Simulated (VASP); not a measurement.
# LiCl (R-3m) in VASP: notebook

Aim: see how the results for LiCl move with the level of theory and the settings. Levels: PBEsol, PBE. Tasks: single point, vibrations by perturbation theory.

Program: VASP 6.6.1. These are calculated values, not measurements. Logs are shortened: lines on timing, memory, paths and dates and some standing lists are left out, and cuts for length are marked.

## (1) The cell of the first run

The structure is trigonal, space group R-3m (No. 166). Conventional cell: a = 4.041 Å, b = 4.041 Å, c = 21.366 Å, α = 90.00°, β = 90.00°, γ = 120.00°. Within 3.2 Å of Li (site symmetry 3m) lie 4 Cl at 2.36 to 2.48 Å and 3 Li at 3.16 Å. Cl (site symmetry 3m) has 4 Li at 2.36 to 2.48 Å within 3.1 Å.

## (2) Single point, PBEsol

POSCAR reads:

```
LiCl
1.0
    2.0205536099      1.1665671706      7.1220712216
   -2.0205536099      1.1665671706      7.1220712216
    0.0000000000     -2.3331343412      7.1220712216
Li Cl
2 2
Direct
    0.8832005636      0.8832005636      0.8832005636
    0.1167994364      0.1167994364      0.1167994364
    0.2329510365      0.2329510365      0.2329510365
    0.7670489635      0.7670489635      0.7670489635
```

INCAR.step1 reads:

```
  PREC = Accurate
  ENCUT = 520
  EDIFF = 1E-6
  ISMEAR = 0
  SIGMA = 0.02
  LREAL = F
  LASPH = T
  NELM = 60
  ALGO = Normal
  ISIF = 2
  LWAVE = F
  LCHARG = T
  GGA = PS
  NBANDS = 18
```

KPOINTS.step1 reads:

```
regular mesh
0
Gamma
  6 6 6
```

INCAR.step2 reads:

```
  PREC = Accurate
  ENCUT = 520
  EDIFF = 1E-6
  ISMEAR = -5
  SIGMA = 0.02
  LREAL = F
  LASPH = T
  NELM = 60
  ALGO = Normal
  ISIF = 2
  LWAVE = F
  LCHARG = F
  GGA = PS
  LORBIT = 11
  NBANDS = 18
  NEDOS = 2001
  ICHARG = 11
```

KPOINTS.step2 reads:

```
regular mesh
0
Gamma
  9 9 9
```

Potentials or basis: VASP PAW PBE potentials, release 64 (Li_sv, Cl).

On the command line:

```console
$ cat potpaw_PBE.64/Li_sv/POTCAR potpaw_PBE.64/Cl/POTCAR > POTCAR
$ cp INCAR.step1 INCAR
$ cp KPOINTS.step1 KPOINTS
$ mpirun -np 1 vasp_std > vasp.out
$ cp INCAR.step2 INCAR
$ cp KPOINTS.step2 KPOINTS
$ mpirun -np 1 vasp_std > vasp.out
```

OUTCAR:

```text
PREC = Accurate
   ENCUT = 520
   EDIFF = 1E-6
   ISMEAR = -5
   LREAL = F
   LASPH = T
   NELM = 60
   ISIF = 2
   GGA = PS
   LORBIT = 11
   ICHARG = 11

 ion  position               nearest neighbor table
   1  0.883  0.883  0.883-   3 2.36   3 2.36   3 2.36   4 2.48
   2  0.117  0.117  0.117-   4 2.36   4 2.36   4 2.36   3 2.48
   3  0.233  0.233  0.233-   1 2.36   1 2.36   1 2.36   2 2.48
   4  0.767  0.767  0.767-   2 2.36   2 2.36   2 2.36   1 2.48

  LATTYP: Found a trigonal (rhomboedric) cell.
 ALAT       =     7.4944922670
 COS(alpha) =     0.8546261408

  Lattice vectors:

 A1 = (   2.0205536099,   1.1665671706,   7.1220712216)
 A2 = (  -2.0205536099,   1.1665671706,   7.1220712216)
 A3 = (   0.0000000000,  -2.3331343412,   7.1220712216)

Analysis of symmetry for initial positions (statically):
=====================================================================
 Subroutine PRICEL returns:
 Original cell was already a primitive cell.

 Routine SETGRP: Setting up the symmetry group for a
 trigonal (rhombohedral) supercell.

 Subroutine GETGRP returns: Found 12 space group operations
 (whereof 12 operations were pure point group operations)
 out of a pool of 12 trial point group operations.

The static configuration has the point symmetry D_3d.

Analysis of symmetry for dynamics (positions and initial velocities):
=====================================================================
 Subroutine PRICEL returns:
 Original cell was already a primitive cell.

 Routine SETGRP: Setting up the symmetry group for a
 trigonal (rhombohedral) supercell.

 Subroutine GETGRP returns: Found 12 space group operations
 (whereof 12 operations were pure point group operations)
 out of a pool of 12 trial point group operations.

The dynamic configuration has the point symmetry D_3d.

 Subroutine INISYM returns: Found 12 space group operations
 (whereof 12 operations are pure point group operations),
 and found     1 'primitive' translations

----------------------------------------------------------------------------------------

                                     Primitive cell

  volume of cell :     100.7251

  direct lattice vectors                    reciprocal lattice vectors
     2.020553610  1.166567171  7.122071222     0.247456933  0.142869327  0.046802864
    -2.020553610  1.166567171  7.122071222    -0.247456933  0.142869327  0.046802864
     0.000000000 -2.333134341  7.122071222     0.000000000 -0.285738654  0.046802864

  length of vectors
     7.494492267  7.494492267  7.494492267     0.289546346  0.289546346  0.289546346

  position of ions in fractional coordinates (direct lattice)
     0.883200564  0.883200564  0.883200564
     0.116799436  0.116799436  0.116799436
     0.232951036  0.232951036  0.232951036
     0.767048964  0.767048964  0.767048964

  ion indices of the primitive-cell ions
   primitive index   ion index
                 1           1
                 2           2
                 3           3
                 4           4

----------------------------------------------------------------------------------------

 KPOINTS: regular mesh

Automatic generation of k-mesh.
 Grid dimensions read from file:
 generate k-points for:    9    9    9

 Generating k-lattice:

  Cartesian coordinates                     Fractional coordinates (reciprocal lattice)
     0.027495215  0.015874370  0.005200318     0.111111111  0.000000000  0.000000000
    -0.027495215  0.015874370  0.005200318     0.000000000  0.111111111  0.000000000
     0.000000000 -0.031748739  0.005200318     0.000000000  0.000000000  0.111111111

  Length of vectors
     0.032171816  0.032171816  0.032171816

  Shift w.r.t. Gamma in fractional coordinates (k-lattice)
     0.000000000  0.000000000  0.000000000

 TETIRR: Found    369 inequivalent tetrahedra from     4374

 Subroutine IBZKPT returns following result:
 ===========================================

 Found     85 irreducible k-points:

 Following reciprocal coordinates:
            Coordinates               Weight
  0.000000  0.000000  0.000000      1.000000
  0.111111  0.000000  0.000000      6.000000
  0.222222 -0.000000  0.000000      6.000000
  0.333333 -0.000000  0.000000      6.000000
  0.444444 -0.000000  0.000000      6.000000
  0.111111  0.111111  0.000000      6.000000
[... 16 lines left out ...]
 -0.333333  0.333333  0.000000      6.000000
  0.444444  0.444444  0.000000      6.000000
 [... further k-points ...]
   k-points           NKPTS =     85   k-points in BZ     NKDIM =     85   number of bands    NBANDS=     18
   number of dos      NEDOS =   2001   number of ions     NIONS =      4
   total plane-waves  NPLWV = 175616
   dimension x,y,z NGX =    56 NGY =   56 NGZ =   56
   dimension x,y,z NGXF=   112 NGYF=  112 NGZF=  112
   ions per type =               2   2
   NGX,Y,Z   is equivalent  to a cutoff of  12.42, 12.42, 12.42 a.u.
   NGXF,Y,Z  is equivalent  to a cutoff of  24.84, 24.84, 24.84 a.u.
 SYSTEM =  unknown system
   PREC   = accura    normal or accurate (medium, high low for compatibility)
   ISTART =      0    job   : 0-new  1-cont  2-samecut
   ICHARG =     11    charge: 1-file 2-atom 10-const
   ISPIN  =      1    spin polarized calculation?
   LNONCOLLINEAR =      F non collinear calculations
   LSORBIT =      F    spin-orbit coupling
   LASPH  =      T    aspherical Exc in radial PAW
   ENCUT  =  520.0 eV  38.22 Ry    6.18 a.u.  13.93 13.93 13.93*2*pi/ulx,y,z
   NELM   =     60;   NELMIN=  2; NELMDL=  0     # of ELM steps
   EDIFF  = 0.1E-05   stopping-criterion for ELM
   LREAL  =      F    real-space projection
   EDIFFG = 0.1E-04   stopping-criterion for IOM
   NSW    =      0    number of steps for IOM
   IBRION =     -1    ionic relax: 0-MD 1-quasi-New 2-CG
   NFREE  =      0    steps in history (QN), initial steepest desc. (CG)
   ISIF   =      2    stress and relaxation
   ISYM   =      2    0-nonsym 1-usesym 2-fastsym
   POTIM  = 0.5000    time-step for ionic-motion
   TEBEG  =    0.0;   TEEND  =   0.0 temperature during run
   PSTRESS=    0.0 pullay stress
   NELECT =      20.0000    total number of electrons
   NUPDOWN=      -1.0000    fix difference up-down
   EMIN   =  10.00;   EMAX   =-10.00  energy-range for DOS
   EFERMI =   0.00;   METHOD = LEGACY
   ISMEAR =    -5;   SIGMA  =   0.02  broadening in eV -4-tet -1-fermi 0-gaus
   EFERMI_NEDOS =   21; number of points for ismear=-14 and -15
   IALGO  =     38    algorithm
   IMIX   =      4    mixing-type and parameters
     AMIX     =   0.40;   BMIX     =  1.00
     AMIX_MAG =   1.60;   BMIX_MAG =  1.00
  volume/ion in A,a.u.               =      25.18       169.93
  Fermi-wavevector in a.u.,A,eV,Ry     =   0.955078  1.804836 12.410886  0.912174
  Thomas-Fermi vector in A             =   2.083883
   LORBIT       =     11    0 simple, 1 ext, 2 COOP (PROOUT), +10 PAW based schemes
   GGA     = PS    functional components
   LHFCALC =     F    Hartree Fock is set to
   AEXX    =    0.0000 exact exchange contribution
   IVDW    =     0    specifies the selected vdW correction
   LEPSILON=     F    determine dielectric tensor
   LRPA    =     F    only Hartree local field effects (RPA)
 non-spin polarized calculation
 Fermi weights with tetrahedron method with Bloechl corrections
  energy-cutoff  :      520.00
  volume of cell :      100.73
 maximum number of plane-waves:      2738

 number of electron      19.9999999 magnetization

 Free energy of the ion-electron system (eV)
  ---------------------------------------------------
  ext. energy  EPLUGINS =         0.00000000
  ---------------------------------------------------
  free energy    TOTEN  =       -15.03894093 eV

  energy without entropy =      -15.03894093  energy(sigma->0) =      -15.03894093

 E-fermi :  -2.3243     XC(G=0):  -6.8215

 val. band max:       -2.3290344322   @ k =  -0.1111   0.1111   0.0000
 cond. band min:       3.3428960069   @ k =   0.0000   0.0000   0.0000
 fundamental gap:      5.6719304390
 Fermi energy:        -2.3243084963

 k-point     1 :       0.0000    0.0000    0.0000
  band No.  band energies     occupation
      1     -44.7069      2.00000
      2     -44.6992      2.00000
      3     -14.9928      2.00000
      4     -14.6876      2.00000
      5      -4.0848      2.00000
      6      -2.9501      2.00000
[... 10 lines left out ...]
     17       7.5123      0.00000
     18       8.3449      0.00000

 k-point     2 :       0.1111    0.0000    0.0000
  band No.  band energies     occupation
      1     -44.7066      2.00000
      2     -44.6993      2.00000
      3     -14.9724      2.00000
      4     -14.6832      2.00000
      5      -4.0262      2.00000
      6      -3.1242      2.00000
[... 10 lines left out ...]
     17       7.7517      0.00000
     18       8.3864      0.00000

 k-point     3 :       0.2222   -0.0000    0.0000
  band No.  band energies     occupation
      1     -44.7058      2.00000
      2     -44.6996      2.00000
      3     -14.9174      2.00000
      4     -14.6745      2.00000
      5      -3.8849      2.00000
      6      -3.4849      2.00000
[... 10 lines left out ...]
     17       8.3936      0.00000
     18       8.6553      0.00000

 k-point     4 :       0.3333   -0.0000    0.0000
  band No.  band energies     occupation
      1     -44.7048      2.00000
      2     -44.7002      2.00000
      3     -14.8454      2.00000
      4     -14.6723      2.00000
      5      -3.9350      2.00000
      6      -3.7020      2.00000
[... 375 lines left out ...]
      4     -14.6896      2.00000
      5      -4.1614      2.00000
      6      -3.7631      2.00000
[... 10 lines left out ...]
     17       9.1206      0.00000
     18       9.3358      0.00000

 k-point    23 :      -0.3333    0.3333    0.0000
  band No.  band energies     occupation
      1     -44.7022      2.00000
      2     -44.7022      2.00000
      3     -14.7163      2.00000
      4     -14.7163      2.00000
      5      -4.1772      2.00000
      6      -3.6814      2.00000
[... 10 lines left out ...]
     17       8.9513      0.00000
     18       9.7072      0.00000

 k-point    24 :       0.4444    0.4444    0.0000
  band No.  band energies     occupation
      1     -44.7037      2.00000
      2     -44.7009      2.00000
      3     -14.7881      2.00000
      4     -14.6802      2.00000
      5      -4.1900      2.00000
      6      -3.8550      2.00000
[... 10 lines left out ...]
     17       9.5505      0.00000
     18      10.0775      0.00000

 [... further k-points ...]

------------------------ aborting loop because EDIFF is reached ----------------------------------------

  FORCE on cell =-STRESS in cart. coord.  units (eV):
  Direction    XX          YY          ZZ          XY          YZ          ZX
  --------------------------------------------------------------------------------------
  -------------------------------------------------------------------------------------
  Total       -0.4300128     -0.4300128     -0.3763271      0.0000000     -0.0000000      0.0000000
  in kB       -6.8399713     -6.8399713     -5.9860224      0.0000000     -0.0000000      0.0000000
  external PRESSURE =      -6.5553216 kB  Pullay stress =       0.0000000 kB

 VOLUME and BASIS-vectors are now :
 -----------------------------------------------------------------------------
  energy-cutoff  :      520.00
  volume of cell :      100.73
      direct lattice vectors                 reciprocal lattice vectors
     2.020553610  1.166567171  7.122071222     0.247456933  0.142869327  0.046802864
    -2.020553610  1.166567171  7.122071222    -0.247456933  0.142869327  0.046802864
     0.000000000 -2.333134341  7.122071222     0.000000000 -0.285738654  0.046802864

 POSITION                                       TOTAL-FORCE (eV/Angst)
 -----------------------------------------------------------------------------------
      0.00000      0.00000     18.87065         0.000000      0.000000     -0.026742
      0.00000      0.00000      2.49556         0.000000     -0.000000      0.026742
      0.00000      0.00000      4.97728         0.000000      0.000000     -0.089195
      0.00000      0.00000     16.38893         0.000000      0.000000      0.089195
 -----------------------------------------------------------------------------------
    total drift:                               -0.000000     -0.000000      0.000000

  FREE ENERGIE OF THE ION-ELECTRON SYSTEM (eV)
  ---------------------------------------------------
  free  energy   TOTEN  =       -15.0389409297 eV

  energy  without entropy=      -15.0389409297  energy(sigma->0) =      -15.03894093

 total charge

# of ion       s       p       d       tot
------------------------------------------
    1        2.014   0.049   0.000   2.063
    2        2.014   0.049   0.000   2.063
    3        1.577   3.568   0.000   5.145
    4        1.577   3.568   0.000   5.145
--------------------------------------------------
tot          7.182   7.235   0.000  14.416
```

Run time: 3.1 min. Hardware: 1 thread of Intel Xeon 6975P-C (Granite Rapids), shared host; peak memory 0.45 GiB.

What came out:

```yaml
Valence_electrons_inside_the_program's_atomic_spheres: Li 2.06; Cl 5.14
```

Caveat: the cutoff is under 1.25 times the usual one of these potentials, so pressure, stress and relaxed cells hold a basis-set (Pulay) error; the PAW data sets were made with another functional, which shifts forces and pressure a little.

(Part 1 of 2 ends here.)
